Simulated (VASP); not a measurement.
Write the native input for VASP 6.6.1 that does the following.

- Task: single point
- Functional: PBEsol
- Dispersion: D4
- Potentials or basis: VASP PAW PBE potentials, release 64 (Hf_pv, C)
- Cutoff: 520 eV
- k mesh: 4 × 4 × 1
- Occupations: methfessel-paxton, width 0.1 eV
- Spin: no spin polarisation
- Dipole correction: yes
- Further INCAR settings: ALGO = Normal; EDIFF = 1e-06; NBANDS = 107; NELMDL = -8

The structure of Hf6C7 (an interface model) lies in POSCAR:

```
Hf6C7
1.0
    6.1421701019      2.1277101370      0.0000000000
   -4.9137360814      4.2554202741      0.0000000000
    0.0000000000      0.0000000000     21.8752403943
Hf C
12 14
Direct
    0.3333333333      0.1666666667      0.3199964834
    0.3333333333      0.6666666667      0.3199964834
    0.8333333333      0.1666666667      0.3199964834
    0.8333333333      0.6666666667      0.3199964834
    0.1666666667      0.3333333333      0.4265255526
    0.1691220220      0.8400678847      0.4250442151
    0.6709458627      0.3308779780      0.4250442151
    0.6599321153      0.8290541373      0.4250442151
    0.3542779385      0.1878730176      0.5413622179
    0.3121269824      0.6664049210      0.5413622179
    0.8335950790      0.1457220615      0.5413622179
    0.8333333333      0.6666666667      0.5364195497
    0.2158877108      0.1436822080      0.6443135689
    0.3563177920      0.5722055028      0.6443135689
    0.5000000000      0.0000000000      0.6353034140
    0.6426466288      0.4293624497      0.6366770258
    0.7867158209      0.8573533712      0.6366770258
    0.9277944972      0.2841122892      0.6443135689
    0.0706375503      0.7132841791      0.6366770258
    0.2618748403      0.9539453204      0.6384479884
    0.4038703518      0.3809604625      0.6416375891
    0.5460546796      0.8079295199      0.6384479884
    0.6920704801      0.2381251597      0.6384479884
    0.8333333333      0.6666666667      0.6414826208
    0.9770901108      0.0961296482      0.6416375891
    0.1190395375      0.5229098892      0.6416375891
```

One way to write it, as run:

INCAR

```
SYSTEM = Hf6C7
PREC = Accurate
ENCUT = 520
EDIFF = 1E-6
ISMEAR = 1
SIGMA = 0.1
LREAL = .FALSE.
LASPH = .TRUE.
NELM = 120
ALGO = Normal
ISIF = 2
LWAVE = .FALSE.
LCHARG = .FALSE.
LDIPOL = .TRUE.
IDIPOL = 3
DIPOL = 0.5 0.5 0.542
GGA = PS
IVDW = 13
NBANDS = 107
GGA_COMPAT = .FALSE.
NELMDL = -8
```

KPOINTS

```
regular mesh
0
G
  4 4 1
  0 0 0
```

Potentials or basis: VASP PAW PBE potentials, release 64 (Hf_pv, C).

The run is started by

```bash
$ cat potpaw_PBE.64/Hf_pv/POTCAR potpaw_PBE.64/C/POTCAR > POTCAR
$ mpirun -np 1 vasp_std > vasp.out
```

Results of the run:

```json
{
 "Largest force": "0.123 eV/Å",
 "Band gap on the k mesh": "zero (bands 88 and 89 overlap by 0.70 eV)",
 "Dispersion energy per atom": "-0.082 eV"
}
```

Caveat: the PAW data sets were made with another functional, which shifts forces and pressure a little; spin-orbit coupling is left out, which moves the levels of the heavy elements.

Run time: 41 min on 1 thread of Oxide Virtual Turin-like Processor, with other jobs on the host, peak memory 0.86 GiB.
